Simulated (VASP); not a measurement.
# ErSc2Sb3 (P3m1) in VASP: relaxation of cell and atoms with PBE

Aim: the relaxation of cell and atoms of ErSc2Sb3 with PBE.

Everything below comes from runs of VASP 6.6.1. Logs are shortened: lines on timing, memory, paths and dates and some standing lists are left out, and cuts for length are marked.

### 1 The cell of the first run

Symmetry: P3m1, No. 156, trigonal system. The conventional cell has a = 4.435 Å, b = 4.435 Å, c = 10.749 Å, α = 90.00°, β = 90.00°, γ = 120.00°. Within 3.5 Å of Er (site symmetry 3m) lie 4 Sb at 2.63 to 2.67 Å. Sc (site symmetry 3m) has 4 Sb at 2.73 Å within 3.6 Å. Within 3.6 Å of Sc (site symmetry 3m) lie 4 Sb at 2.73 to 2.75 Å. Within 3.6 Å of Sb (site symmetry 3m) lie 4 Sc at 2.73 Å. Within 3.5 Å of Sb (site symmetry 3m) lie 3 Er at 2.67 Å and 1 Sc at 2.75 Å. Within 3.5 Å of Sb (site symmetry 3m) lie 1 Er at 2.63 Å and 3 Sc at 2.73 Å.

The cell was generated, and may not be a known phase.

### 2 Relaxation of cell and atoms, PBE

File INCAR:

```
SYSTEM = ErSc2Sb3
PREC     = Accurate       ! precision mode
ENCUT    = 500            ! plane-wave cutoff, eV
EDIFF    = 1E-7           ! SCF threshold, eV
ISMEAR   = 0              ! smearing method
SIGMA    = 0.2            ! smearing width, eV
LREAL    = .FALSE.        ! projectors in reciprocal space
LASPH    = .TRUE.         ! aspherical terms in the spheres
NELM     = 200            ! most SCF steps
ALGO     = Normal         ! electronic algorithm
ISIF     = 3              ! what is computed and relaxed
LWAVE    = .FALSE.        ! write WAVECAR
LCHARG   = .FALSE.        ! write CHGCAR
GGA      = PE             ! functional
IBRION   = 2              ! ionic algorithm
NSW      = 36             ! ionic steps
EDIFFG   = -0.08          ! ionic threshold
GGA_COMPAT= .FALSE.      
NELMIN   = 4            
LMAXMIX  = 6              ! l up to which the mixer works
```

File KPOINTS:

```
regular mesh
0
G
  4 4 2
  0 0 0
```

File POSCAR:

```
ErSc2Sb3
1.0
    4.4349775300      0.0000000000      0.0000000000
   -2.2174887700      3.8408032100      0.0000000000
    0.0000000000      0.0000000000     10.7489726300
Er Sc Sb
1 2 3
Direct
    0.3333333300      0.6666666700      0.6628438200
    0.0000000000      0.0000000000      0.9967239500
    0.6666666700      0.3333333300      0.3383043100
    0.0000000000      0.0000000000      0.2506069500
    0.6666666700      0.3333333300      0.5939947400
    0.3333333300      0.6666666700      0.9075262000
```

Potentials or basis: VASP PAW PBE potentials, release 64 (Er_3, Sc_sv, Sb), 4f in core.

Started as:

```sh
$ cat potpaw_PBE.64/Er_3/POTCAR potpaw_PBE.64/Sc_sv/POTCAR potpaw_PBE.64/Sb/POTCAR > POTCAR
$ mpirun -np 1 vasp_std > vasp.out
```

OUTCAR:

```text
SYSTEM = ErSc2Sb3
   PREC = Accurate
   ENCUT = 500
   EDIFF = 1E-7
   ISMEAR = 0
   LREAL = .FALSE.
   LASPH = .TRUE.
   NELM = 200
   ISIF = 3
   GGA = PE
   IBRION = 2
   NSW = 36
   EDIFFG = -0.08
   NELMIN = 4

 ion  position               nearest neighbor table
   1  0.333  0.667  0.663-   6 2.63   5 2.67   5 2.67   5 2.67
   2  0.000  0.000  0.997-   4 2.73   6 2.73   6 2.73   6 2.73
   3  0.667  0.333  0.338-   4 2.73   4 2.73   4 2.73   5 2.75
   4  0.000  0.000  0.251-   3 2.73   3 2.73   3 2.73   2 2.73
   5  0.667  0.333  0.594-   1 2.67   1 2.67   1 2.67   3 2.75
   6  0.333  0.667  0.908-   1 2.63   2 2.73   2 2.73   2 2.73

  LATTYP: Found a hexagonal cell.
 ALAT       =     4.4349775300
 C/A-ratio  =     2.4236814183

  Lattice vectors:

 A1 = (   4.4349775300,   0.0000000000,   0.0000000000)
 A2 = (  -2.2174887700,   3.8408032100,   0.0000000000)
 A3 = (   0.0000000000,   0.0000000000,  10.7489726300)

Analysis of symmetry for initial positions (statically):
=====================================================================
 Subroutine PRICEL returns:
 Original cell was already a primitive cell.

 Routine SETGRP: Setting up the symmetry group for a
 hexagonal supercell.

 Subroutine GETGRP returns: Found  6 space group operations
 (whereof  6 operations were pure point group operations)
 out of a pool of 24 trial point group operations.

The static configuration has the point symmetry C_3v.

Analysis of symmetry for dynamics (positions and initial velocities):
=====================================================================
 Subroutine PRICEL returns:
 Original cell was already a primitive cell.

 Routine SETGRP: Setting up the symmetry group for a
 hexagonal supercell.

 Subroutine GETGRP returns: Found  6 space group operations
 (whereof  6 operations were pure point group operations)
 out of a pool of 24 trial point group operations.

The dynamic configuration has the point symmetry C_3v.

 Subroutine INISYM returns: Found  6 space group operations
 (whereof  6 operations are pure point group operations),
 and found     1 'primitive' translations

----------------------------------------------------------------------------------------

                                     Primitive cell

  volume of cell :     183.0967

  direct lattice vectors                    reciprocal lattice vectors
     4.434977530  0.000000000  0.000000000     0.225480286  0.130181104  0.000000000
    -2.217488770  3.840803210  0.000000000     0.000000000  0.260362207  0.000000000
     0.000000000  0.000000000 10.748972630     0.000000000  0.000000000  0.093032147

  length of vectors
     4.434977530  4.434977536 10.748972630     0.260362207  0.260362207  0.093032147
[... 72 lines left out ...]
   EDIFF  = 0.1E-06   stopping-criterion for ELM
   LREAL  =      F    real-space projection
   EDIFFG = -.8E-01   stopping-criterion for IOM
   NSW    =     36    number of steps for IOM
   IBRION =      2    ionic relax: 0-MD 1-quasi-New 2-CG
   NFREE  =      1    steps in history (QN), initial steepest desc. (CG)
   ISIF   =      3    stress and relaxation
   ISYM   =      2    0-nonsym 1-usesym 2-fastsym
   POTIM  = 0.5000    time-step for ionic-motion
   TEBEG  =    0.0;   TEEND  =   0.0 temperature during run
   PSTRESS=    0.0 pullay stress
   NELECT =      46.0000    total number of electrons
   NUPDOWN=      -1.0000    fix difference up-down
   EMIN   =  10.00;   EMAX   =-10.00  energy-range for DOS
   EFERMI =   0.00;   METHOD = LEGACY
   ISMEAR =     0;   SIGMA  =   0.20  broadening in eV -4-tet -1-fermi 0-gaus
   EFERMI_NEDOS =   21; number of points for ismear=-14 and -15
   IALGO  =     38    algorithm
   IMIX   =      4    mixing-type and parameters
     AMIX     =   0.40;   BMIX     =  1.00
     AMIX_MAG =   1.60;   BMIX_MAG =  1.00
  volume/ion in A,a.u.               =      30.52       205.93
  Fermi-wavevector in a.u.,A,eV,Ry     =   1.033001  1.952088 14.518648  1.067091
  Thomas-Fermi vector in A             =   2.167226
   LORBIT       =      0    0 simple, 1 ext, 2 COOP (PROOUT), +10 PAW based schemes
   GGA     = PE    functional components
   LHFCALC =     F    Hartree Fock is set to
   AEXX    =    0.0000 exact exchange contribution
   IVDW    =     0    specifies the selected vdW correction
   LEPSILON=     F    determine dielectric tensor
   LRPA    =     F    only Hartree local field effects (RPA)
 conjugate gradient relaxation of ions
 non-spin polarized calculation
 Gauss-broadening in eV      SIGMA  =   0.20
  energy-cutoff  :      500.00
  volume of cell :      183.10
 maximum number of plane-waves:      4676
   NGX = 17   NGY = 17   NGZ = 39

--------------------------------------- Ionic step        1  -------------------------------------------

 number of electron      46.0000000 magnetization

 Free energy of the ion-electron system (eV)
  ---------------------------------------------------
  ext. energy  EPLUGINS =         0.00000000
  ---------------------------------------------------
  free energy    TOTEN  =       -30.37962343 eV

  energy without entropy =      -30.37958990  energy(sigma->0) =      -30.37960667

 E-fermi :   3.9606     XC(G=0):  -9.0575

 val. band max:        3.4248013076   @ k =   0.5000  -0.0000   0.0000
 cond. band min:       4.4701410072   @ k =   0.5000  -0.0000   0.0000
 fundamental gap:      1.0453396996
 Fermi energy:         3.9606245616

 k-point     1 :       0.0000    0.0000    0.0000
  band No.  band energies     occupation
      1     -45.6669      2.00000
      2     -45.6171      2.00000
      3     -24.3192      2.00000
      4     -24.3192      2.00000
      5     -24.3165      2.00000
      6     -24.2774      2.00000
[... 342 lines left out ...]
  FREE ENERGIE OF THE ION-ELECTRON SYSTEM (eV)
  ---------------------------------------------------
  free  energy   TOTEN  =       -32.1259201449 eV

  energy  without entropy=      -32.1259199241  energy(sigma->0) =      -32.12592003

[... ionic steps 4 to 9 ...]

--------------------------------------- Ionic step       10  -------------------------------------------

 number of electron      45.9999996 magnetization

------------------------ aborting loop because EDIFF is reached ----------------------------------------
[... 75 lines left out ...]
--------------------------------------- Ionic step       12  -------------------------------------------

 number of electron      46.0000001 magnetization

 Free energy of the ion-electron system (eV)
  ---------------------------------------------------
  ext. energy  EPLUGINS =         0.00000000
  ---------------------------------------------------
  free energy    TOTEN  =       -32.29544545 eV

  energy without entropy =      -32.29544500  energy(sigma->0) =      -32.29544522

 E-fermi :   2.6293     XC(G=0):  -8.2107

 val. band max:        1.9353029676   @ k =   0.5000  -0.0000   0.0000
 cond. band min:       3.2893741934   @ k =   0.5000  -0.0000   0.0000
 fundamental gap:      1.3540712258
 Fermi energy:         2.6292575085

 k-point     1 :       0.0000    0.0000    0.0000
  band No.  band energies     occupation
      1     -47.4380      2.00000
      2     -47.4313      2.00000
      3     -26.0559      2.00000
      4     -26.0503      2.00000
      5     -26.0503      2.00000
      6     -26.0484      2.00000
[... 262 lines left out ...]
  FREE ENERGIE OF THE ION-ELECTRON SYSTEM (eV)
  ---------------------------------------------------
  free  energy   TOTEN  =       -32.2954454472 eV

  energy  without entropy=      -32.2954449983  energy(sigma->0) =      -32.29544522

 reached required accuracy - stopping structural energy minimisation
```

OSZICAR:

```text
N       E                     dE             d eps       ncg     rms          rms(c)
DAV:   1     0.487767858639E+03    0.48777E+03   -0.18644E+04   633   0.149E+03
DAV:   2     0.106368374213E+02   -0.47713E+03   -0.47281E+03   710   0.661E+02
DAV:   3    -0.309887256700E+02   -0.41626E+02   -0.39733E+02   794   0.160E+02
[... 160 lines left out ...]
DAV:   5    -0.322954497697E+02    0.44184E-05   -0.68464E-05   688   0.755E-02    0.252E-02
DAV:   6    -0.322954464785E+02    0.32912E-05   -0.17354E-05   784   0.320E-02    0.730E-03
DAV:   7    -0.322954455965E+02    0.88196E-06   -0.20708E-06   696   0.133E-02    0.330E-03
DAV:   8    -0.322954454340E+02    0.16249E-06   -0.34143E-07   528   0.635E-03    0.141E-03
DAV:   9    -0.322954454472E+02   -0.13167E-07   -0.71012E-08   440   0.374E-03
  12 F= -.32295445E+02 E0= -.32295445E+02  d E =-.191911E-02
```

CONTCAR:

```text
ErSc2Sb3
   1.00000000000000
     4.7684793586009668   -0.0000000004347210    0.0000000000000000
    -2.3842396850529539    4.1296242668539049   -0.0000000000000000
    -0.0000000000000000    0.0000000000000000   11.4788937424415103
  Er              Sc              Sb
     1     2     3
Direct
     0.3333333300000021    0.6666666699999979    0.6678086098699428
     0.0000000000000000    1.0000000000000000    0.0022706121848478
     0.6666666699999979    0.3333333300000021    0.3249715772178836
     0.0000000000000000    1.0000000000000000    0.2522329694371129
     0.6666666699999979    0.3333333300000021    0.5730014816235989
     0.3333333300000021    0.6666666699999979    0.9297147196666118

  0.00000000E+00  0.00000000E+00  0.00000000E+00
  0.00000000E+00  0.00000000E+00  0.00000000E+00
  0.00000000E+00  0.00000000E+00  0.00000000E+00
  0.00000000E+00  0.00000000E+00  0.00000000E+00
  0.00000000E+00  0.00000000E+00  0.00000000E+00
  0.00000000E+00  0.00000000E+00  0.00000000E+00
```

Wall time 14 min (1 thread of Intel Xeon Platinum 8259CL at 2.50GHz (Skylake/Cascade Lake), shared host); peak memory 0.31 GiB.

What came out:

```yaml
Free_energy: -32.2954 eV
Relaxed_volume: 37.67 Å³/atom
Relaxed_cell: a = 4.768 Å, b = 4.768 Å, c = 11.479 Å, α = 90.00°, β = 90.00°, γ = 120.00°
Space_group_after_relaxing_to_0.1_Å: P3m1 (No. 156)
Energy_gained_by_relaxing: 319.3 meV/atom
Ionic_steps: 12
Pressure_after_relaxing: 0.0 GPa
Largest_force_after_relaxing: 0.059 eV/Å
Band_gap_on_the_k_mesh: 1.35 eV
```

Forces on the atoms (eV/Å):
```
Er   0.000  0.000  0.045
Sc   0.000  0.000  0.059
Sc   0.000  0.000 -0.010
Sb   0.000  0.000 -0.030
Sb   0.000  0.000 -0.051
Sb   0.000  0.000 -0.014
```

The path:
```tsv
step	energy change (eV)	largest force (eV/Å)	pressure (GPa)	volume (Å³)
1	0.0000	2.2648	13.52	183.10
2	-1.3163	0.5077	-4.06	260.14
3	-1.7463	0.7797	-0.21	229.32
4	-1.7458	0.7910	-0.04	228.33
5	-1.7897	0.5443	0.02	227.71
6	-1.8331	0.8144	0.25	226.02
7	-1.8568	0.7276	0.15	226.27
8	-1.8948	0.4788	-0.11	227.02
9	-1.8967	0.4131	-0.18	227.22
10	-1.9074	0.2581	-0.05	226.43
11	-1.9139	0.1253	0.18	225.17
12	-1.9158	0.0590	0.02	226.04
```

Final structure:
```
Er Sc Sb
1.0
     4.76848    0.00000    0.00000
    -2.38424    4.12962    0.00000
     0.00000    0.00000   11.47889
Er Sc Sb
1 2 3
Direct
  0.33333 0.66667 0.66781
  0.00000 0.00000 0.00227
  0.66667 0.33333 0.32497
  0.00000 0.00000 0.25223
  0.66667 0.33333 0.57300
  0.33333 0.66667 0.92971
```

Caveat: the volume moved by over 15 % at a fixed basis, so the end points are rough; spin-orbit coupling is left out, which moves the levels of the heavy elements; the 4f electrons are frozen in the core, so they carry no moment and show no levels; the relaxation stopped at a loose force limit of 0.08 eV/Å, so its end isn't a converged minimum.
